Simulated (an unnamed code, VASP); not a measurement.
**OsCl3: VASP beside the unnamed code**

INCAR

```
PREC = Accurate
ENCUT = 520
EDIFF = 1E-6
ISMEAR = 0
SIGMA = 0.05
LREAL = False
LASPH = True
NELM = 150
ALGO = Normal
ISIF = 2
LWAVE = False
LCHARG = False
ISPIN = 2
MAGMOM = 2.05 0.13 0.13 0.17
LORBIT = 11
LMAXMIX = 4
LDAU = True
LDAUTYPE = 2
LDAUL = 2 -1
LDAUU = 2 0
LDAUJ = 0 0
LDAUPRINT = 1
GGA = PE
NBANDS = 26
```

KPOINTS

```
regular mesh
0
Gamma
  6 6 6
```

POSCAR

```
OsCl3
1.0
    4.8508996640      0.0000000000      0.0000000000
    0.0000000000      4.8508996640      0.0000000000
    0.0000000000      0.0000000000      4.8508996640
Os Cl
1 3
Direct
    0.0000000000      0.0000000000      0.0000000000
    0.5000000000      0.0000000000      0.0000000000
    0.0000000000      0.0000000000      0.5000000000
    0.0000000000      0.5000000000      0.0000000000
```

Input for the unnamed code:

```yaml
crystal:
  lattice:
    - [4.850899664, 0.0, 0.0]
    - [0.0, 4.850899664, 0.0]
    - [0.0, 0.0, 4.850899664]
  atoms:
    - { symbol: Os, position: [0.0, 0.0, 0.0], spin: 1.86 }
    - { symbol: Cl, position: [0.5, 0.0, 0.0] }
    - { symbol: Cl, position: [0.0, 0.0, 0.5] }
    - { symbol: Cl, position: [0.0, 0.5, 0.0] }
basis:
  ecutwfc: 420
  ecutrho_ratio: 4
kpoints:
  mp_grid: { grid: [6, 6, 6] }
hamiltonian:
  xc: pbe
  hubbard:
    sites:
      - { species: Os, l: d, u_eff: 2.0, starting_ns: start.occupation_matrices }
    ns_hold: { iters: 6 }
scf:
  occupations: { method: gaussian, width: 0.05 }
  lower_state_search: "off"
output:
  forces: true
  stress: true
  eigenvalues: true
  populations: true
  hubbard: { sites: [{ species: Os, l: d }] }
magnetization:
  spin_polarized: true
```

Alike in both runs: task single point; functional PBE; k mesh 6 × 6 × 6; occupations gaussian, width 0.05 eV; collinear spin; Hubbard terms Os d U = 2.0 eV.

|  | VASP | unnamed code |
| --- | --- | --- |
| version | VASP 6.6.1 | unnamed code |
| potentials or method | VASP PAW PBE potentials, release 64 (Os, Cl) | scalar-relativistic, plane waves, PAW |
| plane-wave cutoff (eV) | 520 | 420 |
| valence electrons in the cell | 29 | 37 |

|  | VASP | unnamed code | unnamed code less VASP |
| --- | --- | --- | --- |
| gap on the k mesh at the Fermi level (eV) | none | none | - |
| pressure (GPa) | 0.5 | -0.5 | -1.06 |
| traceless stress, the component that is largest in VASP (GPa) | 0.04 | 0.36 | +0.325 |
| net moment per atom (μB) | 0.82 | 0.71 | -0.117 |
| size of the moment on the site where the two differ most (μB) | 2.94 | 1.87 | -1.075 |

The net moments are unlike, so the other rows may belong to different states. Site moments also hang on the region over which each program counts them. The programs project onto different local orbitals, so the same U acts differently, and such runs can settle in different states. A gap of «none» marks a metal or a gap that the smearing closes. VASP's potentials hold 29 valence electrons a cell and the unnamed code's 37, so a difference there can come from the potentials and not from the codes. The unnamed code's warnings: filled band counts differ across k points, symmetry narrowed by occupation matrices.

Spin-orbit coupling is off throughout.

Cost of the runs:

|  | VASP | unnamed code |
| --- | --- | --- |
| wall time | not given | 70 s |
| run on | 1 core | 2 threads |
| processor | Intel Xeon Platinum 8259CL (Skylake/Cascade Lake) | Arm Neoverse V2 |
| launch command | `mpirun -np 1 vasp_std > vasp.out` | `dft run input.yaml --threads 2 --pin off --max-ram 2662MiB --backend cpu --events-out ev --progress --plain --runs-dir out` |

Each run was timed once on a shared host, so it is rough. A run may also have computed things that aren't shown. The unnamed code was a development build. These times show the scale of the cost.
